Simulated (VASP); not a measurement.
# Si16C16O (a cell with a defect) in VASP: further runs

The runs below take Si16C16O (a cell with a defect) through single point, relaxation of the atoms, with PBE.

Program: VASP 6.6.1. These are calculated values, not measurements. Logs are shortened: lines on timing, memory, paths and dates and some standing lists are left out, and cuts for length are marked.

### Step 1. The cell of the first run

The cell holds a defect, 33 atoms: a = 7.586 Å, b = 7.586 Å, c = 7.586 Å, α = 109.47°, β = 109.47°, γ = 109.47°.

### Step 2. Single point, PBE

INCAR

```
SYSTEM = Si16C16O
PREC = Accurate
ENCUT = 520
EDIFF = 1E-6
ISMEAR = -1
SIGMA = 0.01
LREAL = Auto
LASPH = .TRUE.
NELM = 120
ALGO = Normal
ISIF = 2
LWAVE = .FALSE.
LCHARG = .TRUE.
GGA = PE
LELF = .TRUE.
LVHAR = .TRUE.
NBANDS = 89
NELECT = 136.0
GGA_COMPAT = .FALSE.
```

KPOINTS

```
Automatic mesh
0
Gamma
  1 1 1
  0.25 0.25 0.25
```

POSCAR

```
Si16C16O
1.0
   -4.3797050000      4.3797050000     -4.3797050000
    4.3797050000      4.3797050000      4.3797050000
    4.3797050000     -4.3797050000     -4.3797050000
Si C O
16 16 1
Direct
   -0.0002959103     -0.0004311934      0.7427252520
   -0.0003027601      0.2527342595      0.4868616722
   -0.0002956820      0.4927568181      0.2468626312
   -0.0002989927      0.7485770160     -0.0063186904
    0.2528706842      0.0017835676      0.5000488617
    0.2397082680      0.2527496715      0.2468662844
    0.2528768490      0.5059316780     -0.0040974221
    0.2506680244      0.7568876214      0.7510011519
    0.4955806384     -0.0004156673      0.2468713075
    0.4955656831      0.2527368852     -0.0063078449
    0.5038236594      0.5037011625      0.7509927038
    0.5038437520      0.7568774609      0.4978314750
    0.7596849560      0.0127290537      0.0068462374
    0.7465240239      0.2527549230      0.7427269645
    0.7487344467      0.5059196909      0.5000329931
    0.7465292754      0.7486160598      0.2468772440
   -0.0003002485     -0.0133128829     -0.0191893061
   -0.0002988786      0.2527446483      0.7467576013
   -0.0003023035      0.5188203315      0.5129256423
   -0.0003010477      0.7526421300      0.2468648003
    0.2497034618      0.0027395681      0.7468765590
    0.2657640184      0.2527383694      0.5129257564
    0.2657626484      0.5188053762      0.2468601196
    0.2497325733      0.7527758148     -0.0031305761
    0.4996981532      0.0027443629      0.4968683964
    0.4995982606      0.2527462466      0.2468663985
    0.4997031764      0.5027444771     -0.0031314894
    0.4998076354      0.7528481941      0.7469692593
    0.7336394803     -0.0133221301      0.2468644578
    0.7336473575      0.2527462466     -0.0192001516
    0.7496690987      0.5027419655      0.7468361454
    0.7497047176      0.7527412234      0.4968754745
   -0.0002862065      0.2527671384      0.2468894594
```

Potentials or basis: VASP PAW PBE potentials, release 64 (Si, C, O).

The run is started by

```
> cat potpaw_PBE.64/Si/POTCAR potpaw_PBE.64/C/POTCAR potpaw_PBE.64/O/POTCAR > POTCAR
> mpirun -np 1 vasp_std > vasp.out
```

OUTCAR:

```text
SYSTEM = Si16C16O
   PREC = Accurate
   ENCUT = 520
   EDIFF = 1E-6
   ISMEAR = -1
   LREAL = Auto
   LASPH = .TRUE.
   NELM = 120
   ISIF = 2
   GGA = PE
   NELECT = 136.0

 ion  position               nearest neighbor table
   1  1.000  1.000  0.743-  17 1.84  21 1.88  32 1.88  18 1.91   8 3.06  15 3.06   5 3.07  16 3.07
                            12 3.07  10 3.07   4 3.11  13 3.12   6 3.12   7 3.14  14 3.14
   2  1.000  0.253  0.487-  33 1.82  29 1.96  22 1.96  19 1.96  18 1.97   6 2.97  13 2.97   3 2.97
                             9 3.12  16 3.12   5 3.12  11 3.12  15 3.12   8 3.12
   3  1.000  0.493  0.247-  33 1.82  23 1.96  30 1.96  19 1.96  20 1.97   6 2.97   2 2.97  13 2.97
                             7 3.12  14 3.12  10 3.12   8 3.12  12 3.12  15 3.12
   4  1.000  0.749  0.994-  17 1.84  24 1.88  31 1.88  20 1.91   8 3.06  15 3.06   7 3.07  14 3.07
                            11 3.07   9 3.07   1 3.11  13 3.12   6 3.12   5 3.14  16 3.14
   5  0.253  0.002  0.500-  22 1.84  21 1.88  25 1.88  20 1.91  10 3.06  14 3.06   1 3.07   8 3.07
                            12 3.07   9 3.07  11 3.11   2 3.12   6 3.12  16 3.14   4 3.14
   6  0.240  0.253  0.247-  33 1.82  23 1.96  17 1.96  22 1.96  26 1.97   2 2.97   3 2.97  13 2.97
                            11 3.12  12 3.12   1 3.12   7 3.12   5 3.12   4 3.12
   7  0.253  0.506  0.996-  23 1.84  27 1.88  24 1.88  18 1.91   9 3.06  16 3.06   4 3.07  11 3.07
                             8 3.07  10 3.07  12 3.11   3 3.12   6 3.12  14 3.14   1 3.14
   8  0.251  0.757  0.751-  19 1.84  21 1.88  24 1.88  28 1.91   1 3.06   4 3.06   5 3.07  10 3.07
                             7 3.07   9 3.07  15 3.11   3 3.12   2 3.12  11 3.14  12 3.14
   9  0.496  1.000  0.247-  29 1.84  24 1.88  25 1.88  26 1.91   7 3.06  12 3.06  14 3.07   8 3.07
[... 18 lines left out ...]
  20  1.000  0.753  0.247-   4 1.91  16 1.91   5 1.91   3 1.97
  21  0.250  0.003  0.747-   8 1.88  10 1.88   1 1.88   5 1.88
  22  0.266  0.253  0.513-  11 1.84   5 1.84   2 1.96   6 1.96
[... 9 lines left out ...]
  32  0.750  0.753  0.497-  15 1.88  12 1.88   1 1.88  16 1.88
  33  1.000  0.253  0.247-   2 1.82   3 1.82   6 1.82  13 1.82

  LATTYP: Found a body centered cubic cell.
 ALAT       =     8.7594100000

  Lattice vectors:

 A1 = (  -4.3797050000,   4.3797050000,  -4.3797050000)
 A2 = (   4.3797050000,   4.3797050000,   4.3797050000)
 A3 = (   4.3797050000,  -4.3797050000,  -4.3797050000)

Analysis of symmetry for initial positions (statically):
=====================================================================
 Subroutine PRICEL returns:
 Original cell was already a primitive cell.

 Routine SETGRP: Setting up the symmetry group for a
 body centered cubic supercell.

 Subroutine GETGRP returns: Found  1 space group operations
 (whereof  1 operations were pure point group operations)
 out of a pool of 48 trial point group operations.

The static configuration has the point symmetry C_1 .

Analysis of symmetry for dynamics (positions and initial velocities):
=====================================================================
 Subroutine PRICEL returns:
 Original cell was already a primitive cell.

 Routine SETGRP: Setting up the symmetry group for a
 body centered cubic supercell.

 Subroutine GETGRP returns: Found  1 space group operations
 (whereof  1 operations were pure point group operations)
 out of a pool of 48 trial point group operations.

The dynamic configuration has the point symmetry C_1 .

 Subroutine INISYM returns: Found  1 space group operations
 (whereof  1 operations are pure point group operations),
 and found     1 'primitive' translations

----------------------------------------------------------------------------------------

                                     Primitive cell

  volume of cell :     336.0428

  direct lattice vectors                    reciprocal lattice vectors
    -4.379705000  4.379705000 -4.379705000     0.000000000  0.114162940 -0.114162940
     4.379705000  4.379705000  4.379705000     0.114162940  0.114162940  0.000000000
     4.379705000 -4.379705000 -4.379705000     0.114162940  0.000000000 -0.114162940

  length of vectors
     7.585871582  7.585871582  7.585871582     0.161450778  0.161450778  0.161450778

  position of ions in fractional coordinates (direct lattice)
     0.999704090  0.999568807  0.742725252
     0.999697240  0.252734260  0.486861672
     0.999704318  0.492756818  0.246862631
     0.999701007  0.748577016  0.993681310
     0.252870684  0.001783568  0.500048862
     0.239708268  0.252749671  0.246866284
[... 25 lines left out ...]
     0.749704718  0.752741223  0.496875475
     0.999713793  0.252767138  0.246889459

  ion indices of the primitive-cell ions
   primitive index   ion index
                 1           1
                 2           2
                 3           3
                 4           4
                 5           5
                 6           6
[... 25 lines left out ...]
                32          32
                33          33

----------------------------------------------------------------------------------------

 KPOINTS: Automatic mesh

Automatic generation of k-mesh.
 Grid dimensions read from file:
 generate k-points for:    1    1    1

 Generating k-lattice:

  Cartesian coordinates                     Fractional coordinates (reciprocal lattice)
     0.000000000  0.114162940 -0.114162940     1.000000000  0.000000000  0.000000000
     0.114162940  0.114162940  0.000000000     0.000000000  1.000000000  0.000000000
     0.114162940  0.000000000 -0.114162940     0.000000000  0.000000000  1.000000000

  Length of vectors
     0.161450778  0.161450778  0.161450778

  Shift w.r.t. Gamma in fractional coordinates (k-lattice)
     0.250000000  0.250000000  0.250000000

 Subroutine IBZKPT returns following result:
 ===========================================

 Found      1 irreducible k-points:

 Following reciprocal coordinates:
            Coordinates               Weight
  0.250000  0.250000  0.250000      2.000000
   k-points           NKPTS =      1   k-points in BZ     NKDIM =      1   number of bands    NBANDS=     89
   number of dos      NEDOS =    301   number of ions     NIONS =     33
   total plane-waves  NPLWV = 175616
   dimension x,y,z NGX =    56 NGY =   56 NGZ =   56
   dimension x,y,z NGXF=   112 NGYF=  112 NGZF=  112
   ions per type =              16  16   1
   NGX,Y,Z   is equivalent  to a cutoff of  12.27, 12.27, 12.27 a.u.
   NGXF,Y,Z  is equivalent  to a cutoff of  24.55, 24.55, 24.55 a.u.
 SYSTEM =  Si16C16O
   PREC   = accura    normal or accurate (medium, high low for compatibility)
   ISTART =      0    job   : 0-new  1-cont  2-samecut
   ICHARG =      2    charge: 1-file 2-atom 10-const
   ISPIN  =      1    spin polarized calculation?
   LNONCOLLINEAR =      F non collinear calculations
   LSORBIT =      F    spin-orbit coupling
   LASPH  =      T    aspherical Exc in radial PAW
   ENCUT  =  520.0 eV  38.22 Ry    6.18 a.u.  14.10 14.10 14.10*2*pi/ulx,y,z
   NELM   =    120;   NELMIN=  2; NELMDL= -5     # of ELM steps
   EDIFF  = 0.1E-05   stopping-criterion for ELM
   LREAL  =      T    real-space projection
   EDIFFG = 0.1E-04   stopping-criterion for IOM
   NSW    =      0    number of steps for IOM
   IBRION =     -1    ionic relax: 0-MD 1-quasi-New 2-CG
   NFREE  =      0    steps in history (QN), initial steepest desc. (CG)
   ISIF   =      2    stress and relaxation
   ISYM   =      2    0-nonsym 1-usesym 2-fastsym
   POTIM  = 0.5000    time-step for ionic-motion
   TEBEG  =    0.0;   TEEND  =   0.0 temperature during run
   PSTRESS=    0.0 pullay stress
   NELECT =     136.0000    total number of electrons
   NUPDOWN=      -1.0000    fix difference up-down
   EMIN   =  10.00;   EMAX   =-10.00  energy-range for DOS
   EFERMI =   0.00;   METHOD = LEGACY
   ISMEAR =    -1;   SIGMA  =   0.01  broadening in eV -4-tet -1-fermi 0-gaus
   EFERMI_NEDOS =   21; number of points for ismear=-14 and -15
   IALGO  =     38    algorithm
   IMIX   =      4    mixing-type and parameters
     AMIX     =   0.40;   BMIX     =  1.00
     AMIX_MAG =   1.60;   BMIX_MAG =  1.00
  volume/ion in A,a.u.               =      10.18        68.72
  Fermi-wavevector in a.u.,A,eV,Ry     =   1.210941  2.288346 19.951282  1.466378
  Thomas-Fermi vector in A             =   2.346472
   LORBIT       =      0    0 simple, 1 ext, 2 COOP (PROOUT), +10 PAW based schemes
   GGA     = PE    functional components
   LHFCALC =     F    Hartree Fock is set to
   AEXX    =    0.0000 exact exchange contribution
   IVDW    =     0    specifies the selected vdW correction
   LEPSILON=     F    determine dielectric tensor
   LRPA    =     F    only Hartree local field effects (RPA)
 non-spin polarized calculation
  energy-cutoff  :      520.00
  volume of cell :      336.04
 maximum number of plane-waves:      9024
 NGX is ok and might be reduce to    56

 number of electron     136.0000002 magnetization

 Free energy of the ion-electron system (eV)
  ---------------------------------------------------
  ext. energy  EPLUGINS =         0.00000000
  ---------------------------------------------------
  free energy    TOTEN  =      -224.29214916 eV

  energy without entropy =     -224.29214916  energy(sigma->0) =     -224.29214916

 E-fermi :   8.2391     XC(G=0): -11.4535

 val. band max:        7.9651293064   @ k =   0.2500   0.2500   0.2500
 cond. band min:      11.6974948836   @ k =   0.2500   0.2500   0.2500
 fundamental gap:      3.7323655771
 Fermi energy:         8.2391193782

 k-point     1 :       0.2500    0.2500    0.2500
  band No.  band energies     occupation
      1     -12.6795      2.00000
      2      -6.1395      2.00000
      3      -6.1395      2.00000
      4      -6.1394      2.00000
      5      -5.1489      2.00000
      6      -3.5636      2.00000
[... 72 lines left out ...]
     79      12.4177      0.00000
     80      13.6482      0.00000
 [bands above 80 left out]

------------------------ aborting loop because EDIFF is reached ----------------------------------------

  FORCE on cell =-STRESS in cart. coord.  units (eV):
  Direction    XX          YY          ZZ          XY          YZ          ZX
  --------------------------------------------------------------------------------------
  -------------------------------------------------------------------------------------
  Total       35.8348270     35.9135514     35.8855138      0.0031525     -0.0189767     -0.0064583
  in kB      170.8524951    171.2278356    171.0941586      0.0150306     -0.0904768     -0.0307916
  external PRESSURE =     171.0581631 kB  Pullay stress =       0.0000000 kB

 VOLUME and BASIS-vectors are now :
 -----------------------------------------------------------------------------
  energy-cutoff  :      520.00
  volume of cell :      336.04
      direct lattice vectors                 reciprocal lattice vectors
    -4.379705000  4.379705000 -4.379705000     0.000000000  0.114162940 -0.114162940
     4.379705000  4.379705000  4.379705000     0.114162940  0.114162940  0.000000000
     4.379705000 -4.379705000 -4.379705000     0.114162940  0.000000000 -0.114162940

 POSITION                                       TOTAL-FORCE (eV/Angst)
 -----------------------------------------------------------------------------------
      3.25232      5.50331     -3.25351        -0.000183     -0.007416     -0.006767
     -1.13917      3.35297     -5.40379         0.019624     -0.018483     -0.018913
     -1.13909      5.45535     -3.30147         0.023317      0.021906      0.023237
      3.25218      3.30491     -5.45188         0.003995      0.017571      0.018478
      1.09038     -1.07476     -3.28975         0.008706      0.008058      0.002775
      1.13832      1.07562     -1.02408        -0.023057      0.023894     -0.015969
[... 25 lines left out ...]
      2.18947      4.40410     -2.16287         0.000773     -0.001013     -0.002727
     -2.19010      4.40419     -4.35271        -0.001533      0.006398      0.009665
 -----------------------------------------------------------------------------------
    total drift:                                0.013627     -0.113425     -0.143593

  FREE ENERGIE OF THE ION-ELECTRON SYSTEM (eV)
  ---------------------------------------------------
  free  energy   TOTEN  =      -224.2921491583 eV

  energy  without entropy=     -224.2921491583  energy(sigma->0) =     -224.29214916
```

Run time: 76 s. Hardware: 1 thread of Intel Xeon (Emerald Rapids), shared host; peak memory 0.4 GiB.

What came out:

* Free energy: -224.2921 eV
* Largest force: 0.040 eV/Å

Forces in eV/Å, atoms in the order of the input:
```
Si   0.000 -0.007 -0.007
Si   0.020 -0.018 -0.019
Si   0.023  0.022  0.023
Si   0.004  0.018  0.018
Si   0.009  0.008  0.003
Si  -0.023  0.024 -0.016
Si   0.010  0.005 -0.008
Si  -0.001 -0.008  0.017
Si  -0.010 -0.001 -0.011
Si  -0.010  0.017  0.005
Si  -0.009 -0.013  0.002
Si  -0.010  0.004  0.017
Si  -0.022 -0.016  0.024
Si   0.010 -0.007  0.006
Si   0.000  0.014 -0.006
Si   0.008  0.002  0.010
C   -0.021 -0.006 -0.005
C   -0.007  0.005  0.005
C    0.018 -0.006 -0.006
C   -0.008 -0.011 -0.012
C    0.001 -0.001 -0.003
C    0.000 -0.001 -0.016
C    0.000  0.012 -0.005
C    0.000 -0.008 -0.005
C    0.000 -0.003 -0.005
C    0.008 -0.010  0.005
C    0.001 -0.003 -0.005
C    0.009  0.004 -0.012
C   -0.001 -0.012 -0.001
C    0.002 -0.007  0.009
C    0.001 -0.002 -0.009
C    0.001 -0.001 -0.003
O   -0.002  0.006  0.010
```

Levels at points of the mesh, in eV from the Fermi level:
```tsv
k point	band 66	band 67	band 68	band 69	band 70	band 71
(0.25, 0.25, 0.25)	-0.27	-0.27	-0.27	3.46	3.46	3.46
```

Caveat: the k points lie up to 1.01 Å⁻¹ apart, too coarse for converged energies, forces and pressures; the cell carries a net charge on a neutralising background, which shifts energy and pressure; the cell is charged against a uniform background, so pressure and absolute levels hang on convention.

[end of part 1 of 2]
